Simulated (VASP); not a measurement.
# In (Im-3m) in VASP: a series of runs

The runs below take In through single point, relaxation of cell and atoms, with PBE.

Everything below comes from runs of VASP 6.6.1. Logs are shortened: lines on timing, memory, paths and dates and some standing lists are left out, and cuts for length are marked.

## Step 1: The cell of the first run

The structure is cubic, space group Im-3m (No. 229). Conventional cell: a = 3.819 Å, b = 3.819 Å, c = 3.819 Å, α = 90.00°, β = 90.00°, γ = 90.00°. Within 4.3 Å of In (site symmetry m-3m) lie 14 In at 3.31 to 3.82 Å.

This isn't the form of In at room conditions, which is tetragonal.

## Step 2: Single point, PBE

The input, INCAR:

```
PREC = Accurate
ENCUT = 520
EDIFF = 1E-6
ISMEAR = -1
SIGMA = 0.05
LREAL = F
LASPH = T
NELM = 60
ALGO = Normal
ISIF = 2
LWAVE = F
LCHARG = T
GGA = PE
LELF = T
LVHAR = T
NBANDS = 12
```

The input, KPOINTS:

```
Automatic mesh
0
Gamma
  15 15 15
```

The input, POSCAR:

```
In
1.0
   -1.9093291903      1.9093291903      1.9093291903
    1.9093291903     -1.9093291903      1.9093291903
    1.9093291903      1.9093291903     -1.9093291903
In
1
Direct
    0.0000000000      0.0000000000      0.0000000000
```

Potentials or basis: VASP PAW PBE potentials, release 64 (In_d).

Started as:

```console
cat potpaw_PBE.64/In_d/POTCAR > POTCAR
mpirun -np 1 vasp_std > vasp.out
```

OUTCAR:

```text
PREC = Accurate
   ENCUT = 520
   EDIFF = 1E-6
   ISMEAR = -1
   LREAL = F
   LASPH = T
   NELM = 60
   ISIF = 2
   GGA = PE

 ion  position               nearest neighbor table
   1  0.000  0.000  0.000-

  LATTYP: Found a body centered cubic cell.
 ALAT       =     3.8186583806

  Lattice vectors:

 A1 = (  -1.9093291903,   1.9093291903,   1.9093291903)
 A2 = (   1.9093291903,  -1.9093291903,   1.9093291903)
 A3 = (   1.9093291903,   1.9093291903,  -1.9093291903)

Analysis of symmetry for initial positions (statically):
=====================================================================
 Subroutine PRICEL returns:
 Original cell was already a primitive cell.

 Routine SETGRP: Setting up the symmetry group for a
 body centered cubic supercell.

 Subroutine GETGRP returns: Found 48 space group operations
 (whereof 48 operations were pure point group operations)
 out of a pool of 48 trial point group operations.

The static configuration has the point symmetry O_h .

Analysis of symmetry for dynamics (positions and initial velocities):
=====================================================================
 Subroutine PRICEL returns:
 Original cell was already a primitive cell.

 Routine SETGRP: Setting up the symmetry group for a
 body centered cubic supercell.

 Subroutine GETGRP returns: Found 48 space group operations
 (whereof 48 operations were pure point group operations)
 out of a pool of 48 trial point group operations.

The dynamic configuration has the point symmetry O_h .

 Subroutine INISYM returns: Found 48 space group operations
 (whereof 48 operations are pure point group operations),
 and found     1 'primitive' translations

----------------------------------------------------------------------------------------

                                     Primitive cell

  volume of cell :      27.8421

  direct lattice vectors                    reciprocal lattice vectors
    -1.909329190  1.909329190  1.909329190     0.000000000  0.261872077  0.261872077
     1.909329190 -1.909329190  1.909329190     0.261872077  0.000000000  0.261872077
     1.909329190  1.909329190 -1.909329190     0.261872077  0.261872077  0.000000000

  length of vectors
     3.307055166  3.307055166  3.307055166     0.370343042  0.370343042  0.370343042

  position of ions in fractional coordinates (direct lattice)
     0.000000000  0.000000000  0.000000000

  ion indices of the primitive-cell ions
   primitive index   ion index
                 1           1

----------------------------------------------------------------------------------------

 KPOINTS: Automatic mesh

Automatic generation of k-mesh.
 Grid dimensions read from file:
 generate k-points for:   15   15   15

 Generating k-lattice:

  Cartesian coordinates                     Fractional coordinates (reciprocal lattice)
     0.000000000  0.017458138  0.017458138     0.066666667  0.000000000  0.000000000
     0.017458138  0.000000000  0.017458138     0.000000000  0.066666667  0.000000000
     0.017458138  0.017458138  0.000000000     0.000000000  0.000000000  0.066666667

  Length of vectors
     0.024689536  0.024689536  0.024689536

  Shift w.r.t. Gamma in fractional coordinates (k-lattice)
     0.000000000  0.000000000  0.000000000

 Subroutine IBZKPT returns following result:
 ===========================================

 Found    120 irreducible k-points:

 Following reciprocal coordinates:
            Coordinates               Weight
  0.000000  0.000000  0.000000      1.000000
  0.066667  0.000000  0.000000     12.000000
  0.133333  0.000000  0.000000     12.000000
  0.200000  0.000000  0.000000     12.000000
  0.266667  0.000000  0.000000     12.000000
  0.333333  0.000000  0.000000     12.000000
[... 16 lines left out ...]
  0.333333  0.200000  0.000000     48.000000
  0.400000  0.200000  0.000000     24.000000
 [... further k-points ...]
   k-points           NKPTS =    120   k-points in BZ     NKDIM =    120   number of bands    NBANDS=     12
   number of dos      NEDOS =    301   number of ions     NIONS =      1
   total plane-waves  NPLWV =  21952
   dimension x,y,z NGX =    28 NGY =   28 NGZ =   28
   dimension x,y,z NGXF=    56 NGYF=   56 NGZF=   56
   ions per type =               1
   NGX,Y,Z   is equivalent  to a cutoff of  14.08, 14.08, 14.08 a.u.
   NGXF,Y,Z  is equivalent  to a cutoff of  28.15, 28.15, 28.15 a.u.
 SYSTEM =  unknown system
   PREC   = accura    normal or accurate (medium, high low for compatibility)
   ISTART =      0    job   : 0-new  1-cont  2-samecut
   ICHARG =      2    charge: 1-file 2-atom 10-const
   ISPIN  =      1    spin polarized calculation?
   LNONCOLLINEAR =      F non collinear calculations
   LSORBIT =      F    spin-orbit coupling
   LASPH  =      T    aspherical Exc in radial PAW
   ENCUT  =  520.0 eV  38.22 Ry    6.18 a.u.   6.15  6.15  6.15*2*pi/ulx,y,z
   NELM   =     60;   NELMIN=  2; NELMDL= -5     # of ELM steps
   EDIFF  = 0.1E-05   stopping-criterion for ELM
   LREAL  =      F    real-space projection
   EDIFFG = 0.1E-04   stopping-criterion for IOM
   NSW    =      0    number of steps for IOM
   IBRION =     -1    ionic relax: 0-MD 1-quasi-New 2-CG
   NFREE  =      0    steps in history (QN), initial steepest desc. (CG)
   ISIF   =      2    stress and relaxation
   ISYM   =      2    0-nonsym 1-usesym 2-fastsym
   POTIM  = 0.5000    time-step for ionic-motion
   TEBEG  =    0.0;   TEEND  =   0.0 temperature during run
   PSTRESS=    0.0 pullay stress
   NELECT =      13.0000    total number of electrons
   NUPDOWN=      -1.0000    fix difference up-down
   EMIN   =  10.00;   EMAX   =-10.00  energy-range for DOS
   EFERMI =   0.00;   METHOD = LEGACY
   ISMEAR =    -1;   SIGMA  =   0.05  broadening in eV -4-tet -1-fermi 0-gaus
   EFERMI_NEDOS =   21; number of points for ismear=-14 and -15
   IALGO  =     38    algorithm
   IMIX   =      4    mixing-type and parameters
     AMIX     =   0.40;   BMIX     =  1.00
     AMIX_MAG =   1.60;   BMIX_MAG =  1.00
  volume/ion in A,a.u.               =      27.84       187.89
  Fermi-wavevector in a.u.,A,eV,Ry     =   1.270053  2.400052 21.946664  1.613034
  Thomas-Fermi vector in A             =   2.403061
   LORBIT       =      0    0 simple, 1 ext, 2 COOP (PROOUT), +10 PAW based schemes
   GGA     = PE    functional components
   LHFCALC =     F    Hartree Fock is set to
   AEXX    =    0.0000 exact exchange contribution
   IVDW    =     0    specifies the selected vdW correction
   LEPSILON=     F    determine dielectric tensor
   LRPA    =     F    only Hartree local field effects (RPA)
 non-spin polarized calculation
  energy-cutoff  :      520.00
  volume of cell :       27.84
 maximum number of plane-waves:       767
 NGX is ok and might be reduce to    28

 number of electron      13.0000004 magnetization

 Free energy of the ion-electron system (eV)
  ---------------------------------------------------
  ext. energy  EPLUGINS =         0.00000000
  ---------------------------------------------------
  free energy    TOTEN  =        -2.54962612 eV

  energy without entropy =       -2.54489222  energy(sigma->0) =       -2.54725917

 E-fermi :   6.8478     XC(G=0):  -9.9629

 val. band max:        6.8022336401   @ k =   0.3333   0.2667   0.0667
 cond. band min:       6.8640791246   @ k =   0.2667   0.2667   0.1333
 fundamental gap:      0.0618454845
 Fermi energy:         6.8478451108

 k-point     1 :       0.0000    0.0000    0.0000
  band No.  band energies     occupation
      1      -7.7812      2.00000
      2      -7.7812      2.00000
      3      -7.7812      2.00000
      4      -7.5446      2.00000
      5      -7.5446      2.00000
      6      -2.2838      2.00000
      7      17.2853      0.00000
      8      17.2853      0.00000
      9      17.2853      0.00000
     10      19.6524      0.00000
     11      19.6524      0.00000
     12      19.6524      0.00000

 k-point     2 :       0.0667    0.0000    0.0000
  band No.  band energies     occupation
      1      -7.7852      2.00000
      2      -7.7771      2.00000
      3      -7.7653      2.00000
      4      -7.5489      2.00000
      5      -7.5447      2.00000
      6      -2.1858      2.00000
      7      16.3085      0.00000
      8      16.8234      0.00000
      9      17.0779      0.00000
     10      18.8990      0.00000
     11      19.2143      0.00000
     12      19.5061      0.00000

 k-point     3 :       0.1333    0.0000    0.0000
  band No.  band energies     occupation
      1      -7.7966      2.00000
      2      -7.7674      2.00000
      3      -7.7201      2.00000
      4      -7.5602      2.00000
      5      -7.5452      2.00000
      6      -1.8904      2.00000
      7      14.2408      0.00000
      8      15.8733      0.00000
      9      16.5025      0.00000
     10      18.1916      0.00000
     11      18.5168      0.00000
     12      19.5380      0.00000
[... 286 lines left out ...]
 k-point    23 :       0.3333    0.2000    0.0000
  band No.  band energies     occupation
      1      -7.8361      2.00000
      2      -7.7338      2.00000
      3      -7.5805      2.00000
      4      -7.5628      2.00000
      5      -7.4654      2.00000
      6       2.5453      2.00000
      7       5.7315      2.00000
      8       8.8617      0.00000
      9      13.0006      0.00000
     10      18.1825      0.00000
     11      20.4950      0.00000
     12      22.0345      0.00000

 k-point    24 :       0.4000    0.2000    0.0000
  band No.  band energies     occupation
      1      -7.8381      2.00000
      2      -7.7333      2.00000
      3      -7.5827      2.00000
      4      -7.5565      2.00000
      5      -7.4601      2.00000
      6       3.4417      2.00000
      7       4.6740      2.00000
      8       8.7327      0.00000
      9      12.9098      0.00000
     10      18.1165      0.00000
     11      21.4734      0.00000
     12      21.7284      0.00000

 [... further k-points ...]

------------------------ aborting loop because EDIFF is reached ----------------------------------------

  FORCE on cell =-STRESS in cart. coord.  units (eV):
  Direction    XX          YY          ZZ          XY          YZ          ZX
  --------------------------------------------------------------------------------------
  -------------------------------------------------------------------------------------
  Total       -0.0224743     -0.0224743     -0.0224743     -0.0000000      0.0000000      0.0000000
  in kB       -1.2932832     -1.2932832     -1.2932832     -0.0000000      0.0000000      0.0000000
  external PRESSURE =      -1.2932832 kB  Pullay stress =       0.0000000 kB

 VOLUME and BASIS-vectors are now :
 -----------------------------------------------------------------------------
  energy-cutoff  :      520.00
  volume of cell :       27.84
      direct lattice vectors                 reciprocal lattice vectors
    -1.909329190  1.909329190  1.909329190     0.000000000  0.261872077  0.261872077
     1.909329190 -1.909329190  1.909329190     0.261872077  0.000000000  0.261872077
     1.909329190  1.909329190 -1.909329190     0.261872077  0.261872077  0.000000000

 POSITION                                       TOTAL-FORCE (eV/Angst)
 -----------------------------------------------------------------------------------
      0.00000      0.00000      0.00000         0.000000      0.000000     -0.000000
 -----------------------------------------------------------------------------------
    total drift:                               -0.000000      0.000000      0.000000

  FREE ENERGIE OF THE ION-ELECTRON SYSTEM (eV)
  ---------------------------------------------------
  free  energy   TOTEN  =        -2.5496261189 eV

  energy  without entropy=       -2.5448922166  energy(sigma->0) =       -2.54725917
```

Wall time 15 s (1 thread of AMD EPYC 9R45 (Zen 5), shared host); peak memory 0.15 GiB.

What came out:

```
Free energy            : -2.5496 eV
Pressure               : -0.1 GPa
Band gap on the k mesh : zero (an odd number of electrons rules out a gap without spin polarisation)
```

Caveat: spin-orbit coupling is left out, which moves the levels of the heavy elements.

## Step 3: Relaxation of cell and atoms, PBE

This run uses another cell than the first one, of 27.52 Å³/atom.

The input, INCAR:

```
PREC = Accurate
ENCUT = 600
EDIFF = 1E-6
ISMEAR = -1
SIGMA = 0.05
LREAL = False
LASPH = True
NELM = 100
ALGO = Normal
ISIF = 3
LWAVE = False
LCHARG = False
GGA = PE
IBRION = 2
NSW = 60
EDIFFG = -0.005
```

KPOINTS is that of step 2.

The input, POSCAR:

```
In
1.0
   -1.9018218905      1.9018218905      1.9018218905
    1.9018218905     -1.9018218905      1.9018218905
    1.9018218905      1.9018218905     -1.9018218905
In
1
Direct
    0.0000000000      0.0000000000      0.0000000000
```

Potentials or basis: VASP PAW PBE potentials, release 64 (In_d).

Started as:

```console
cat potpaw_PBE.64/In_d/POTCAR > POTCAR
mpirun -np 1 vasp_std > vasp.out
```

Run time: 31 s. Hardware: 1 thread of AMD EPYC 9R45 (Zen 5), shared host; peak memory 0.16 GiB.

It converged, with:

| Quantity | Value |
| --- | --- |
| Free energy | -2.5496 eV |
| Relaxed volume | 27.77 Å³/atom |
| Relaxed cell | a = 3.304 Å, b = 3.304 Å, c = 3.304 Å, α = 109.47°, β = 109.47°, γ = 109.47° |
| Space group after relaxing (to 0.1 Å) | Im-3m (No. 229) |
| Energy gained by relaxing | 0.2 meV/atom |
| Ionic steps | 3 |
| Pressure after relaxing | 0.0 GPa |
| Band gap on the k mesh | zero (an odd number of electrons rules out a gap without spin polarisation) |

Step by step:
| step | energy change (eV) | largest force (eV/Å) | pressure (GPa) | volume (Å³) |
| --- | --- | --- | --- | --- |
| 1 | 0.0000 | 0.0000 | 0.30 | 27.51 |
| 2 | -0.0002 | 0.0000 | 0.05 | 27.72 |
| 3 | -0.0002 | 0.0000 | 0.00 | 27.77 |

Final structure:
```yaml
crystal:
  lattice:
    - [-1.90766, 1.90766, 1.90766]
    - [1.90766, -1.90766, 1.90766]
    - [1.90766, 1.90766, -1.90766]
  atoms:
    - { symbol: In, position: [0.00000, 0.00000, 0.00000] }
```

Levels at points of the mesh, in eV from the Fermi level:
```
           k point  band 2  band 3  band 4  band 5  band 6  band 7  band 8  band 9  band 10
(0.00, 0.00, 0.00)  -14.63  -14.63  -14.39  -14.39   -9.15   10.47   10.47   10.47    12.81
```

Caveat: spin-orbit coupling is left out, which moves the levels of the heavy elements.

The gap in the log of VASP goes by the Fermi energy; the results here count the filled bands.